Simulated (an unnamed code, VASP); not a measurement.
GaW2: VASP beside the unnamed code

```xyz
3
Lattice="-1.6486 1.6486 4.3465 1.6486 -1.6486 4.3465 1.6486 1.6486 -4.3465" Properties=species:S:1:pos:R:3 pbc="T T T"
Ga    0.0000    0.0000    0.0000
W     0.0000    0.0000    5.8456
W     0.0000    0.0000    2.8473
```

Alike in both runs: functional PBE; k mesh 8 × 8 × 8; occupations gaussian, width 0.1 eV; no spin polarisation.

The unnamed code relaxed the structure, and its values are those at the end. VASP's run is a single point on that final structure, the one shown.

|  | VASP | unnamed code |
| --- | --- | --- |
| version | VASP 6.6.1 | unnamed code |
| potentials or method | VASP PAW PBE potentials, release 64 (Ga_d, W_sv) | scalar-relativistic, plane waves, PAW |
| plane-wave cutoff (eV) | 520 | 420 |
| valence electrons in the cell | 41 | 41 |

The unnamed code gave:

| Property | Result |
| --- | --- |
| gap on the k mesh at the Fermi level (eV) | none |
| pressure (GPa) | 0.0 |
| rms of the force components (eV/Å) | 0.003 |

Task: Estimate VASP's values.

Result: gap on the k mesh at the Fermi level (eV): none; pressure (GPa): 0.5; rms of the force components (eV/Å): 0.001.

A gap of «none» marks a metal or a gap that the smearing closes.

Neither program's run includes spin-orbit coupling.

Run times:

- unnamed code: 33 s of wall time on 1 thread of an Arm Neoverse V1, started by `dft run input.yaml --threads 1 --pin off --max-ram 2560MiB --backend cpu --events-out ev --progress --plain --runs-dir out`.

Each run was timed once on a shared host, so it is rough. The unnamed code's time covers its whole relaxation, of 6 steps. The unnamed code was a development build.
